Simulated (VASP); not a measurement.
Input of a VASP 6.6.1 run:

Contents of INCAR:

```
  PREC = Accurate
  ENCUT = 600
  EDIFF = 1E-6
  ISMEAR = 0
  SIGMA = 0.05
  LREAL = F
  LASPH = T
  NELM = 120
  ALGO = Normal
  ISIF = 2
  LWAVE = F
  LCHARG = T
  GGA = PS
  LELF = T
  LVHAR = T
  NBANDS = 20
  GGA_COMPAT = F
```

Contents of KPOINTS:

```
regular mesh
0
Gamma
  9 9 9
```

The input POSCAR:

```
Al2O3
1.0
    1.4882922619      0.8592659380      5.9264790066
   -1.4882922619      0.8592659380      5.9264790066
    0.0000000000     -1.7185318762      5.9264790065
Al O
2 3
Direct
    0.7949996492      0.7949996492      0.7949996492
    0.3067220637      0.3067220637      0.3067220637
    0.9717869623      0.9717869623      0.9717869623
    0.4178883852      0.4178883852      0.4178883852
    0.1935353343      0.1935353343      0.1935353343
```

Potentials or basis: VASP PAW PBE potentials, release 64 (Al, O).

Command:

```sh
$ cat potpaw_PBE.64/Al/POTCAR potpaw_PBE.64/O/POTCAR > POTCAR
$ mpirun -np 1 vasp_std > vasp.out
```

Question: What does it give for the largest force?

Answer: 4.667 eV/Å.

Question: Predict the pressure.

Answer: 3.0 GPa.

Question: What does it give for the band gap on the k mesh?

Answer: 3.54 eV.

Forces in eV/Å, atoms in the order of the input:
```
Al   0.000  0.000  4.667
Al   0.000  0.000 -2.174
O    0.000  0.000  0.872
O    0.000  0.000 -1.956
O    0.000  0.000 -1.409
```

Caveat: the stress differs along the axes, from -9 to 9 GPa; the PAW data sets were made with another functional, which shifts forces and pressure a little. A k mesh can miss the band edges.

The PBEsol single point behind this (5 atoms in its input) took 7.6 min (wall time) on one MPI rank of Intel Xeon 8259CL. The host was shared, so the time is rough.
